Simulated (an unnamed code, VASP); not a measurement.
Be3Te2 in VASP and in the unnamed code

INCAR

```
ALGO = Normal
EDIFF = 1E-6
EDIFFG = -0.04
ENCUT = 600
GGA = PE
IBRION = 2
ISIF = 3
ISMEAR = 0
LASPH = T
LCHARG = F
LREAL = F
LWAVE = F
NELM = 60
NSW = 90
PREC = Accurate
SIGMA = 0.1
```

The input KPOINTS:

```
k-points
0
Gamma
  4 4 4
```

File POSCAR:

```
Be3Te2
1.0
    4.4428092500      0.0000000000      0.0000000000
    0.0000000000      4.4428092500      0.0000000000
    0.0000000000      0.0000000000      4.4428092500
Be Te
3 2
Direct
    0.0000000000      0.5000000000      0.5000000000
    0.5000000000      0.0000000000      0.5000000000
    0.5000000000      0.5000000000      0.0000000000
    0.0000000000      0.0000000000      0.0000000000
    0.5000000000      0.5000000000      0.5000000000
```

Input for the unnamed code:

```yaml
crystal:
  lattice:
    - [4.44280925, 0.0, 0.0]
    - [0.0, 4.44280925, 0.0]
    - [0.0, 0.0, 4.44280925]
  atoms:
    - { symbol: Be, position: [0.0, 0.5, 0.5] }
    - { symbol: Be, position: [0.5, 0.0, 0.5] }
    - { symbol: Be, position: [0.5, 0.5, 0.0] }
    - { symbol: Te, position: [0.0, 0.0, 0.0] }
    - { symbol: Te, position: [0.5, 0.5, 0.5] }
basis:
  ecutwfc: 420
kpoints:
  mp_grid: { grid: [4, 4, 4] }
hamiltonian:
  xc: pbe
scf:
  occupations: { method: gaussian, width: 0.1 }
  lower_state_search: "off"
output:
  forces: true
  stress: true
  eigenvalues: true
relax:
  adjacent_minimum: "off"
  f_tol: 0.04
  max_steps: 70
  cell: { stress_tol: 0.4 }
```

Alike in both runs: task relaxation of cell and atoms; functional PBE; k mesh 4 × 4 × 4; occupations gaussian, width 0.1 eV; no spin polarisation.

|  | VASP | unnamed code |
| --- | --- | --- |
| version | VASP 6.6.1 | unnamed code |
| potentials or method | VASP PAW PBE potentials, release 64 (Be, Te), cutoff 600 eV | scalar-relativistic, plane waves, PAW |
| valence electrons in the cell | 18 | 38 |

|  | VASP | unnamed code | unnamed code less VASP |
| --- | --- | --- | --- |
| gap on the k mesh at the Fermi level, each at its own relaxed structure (eV) | none | none | - |
| relaxed volume (Å³/atom) | 22.11 | 22.08 | -0.032 |
| relaxed length of the cell vector where the two differ most in proportion (Å) | 4.800 | 4.797 | -0.0023 |

A gap of «none» marks a metal or a gap that the smearing closes. VASP's potentials hold 18 valence electrons a cell and the unnamed code's 38, so a difference there can come from the potentials and not from the codes.

Neither program's run includes spin-orbit coupling. Noted on VASP's run: the volume moved by over 15 %.

Run times:

- unnamed code: 8.3 s of wall time on 1 thread of an Arm Neoverse V1, started by `dft run input.yaml --threads 1 --pin off --max-ram 2560MiB --backend cpu --events-out ev --progress --plain --runs-dir out`.

Each time is that of a single run on a host shared with other jobs, which can slow it. The unnamed code's time covers its whole relaxation, of 5 steps. The unnamed code was a development build. These times show the scale of the cost.
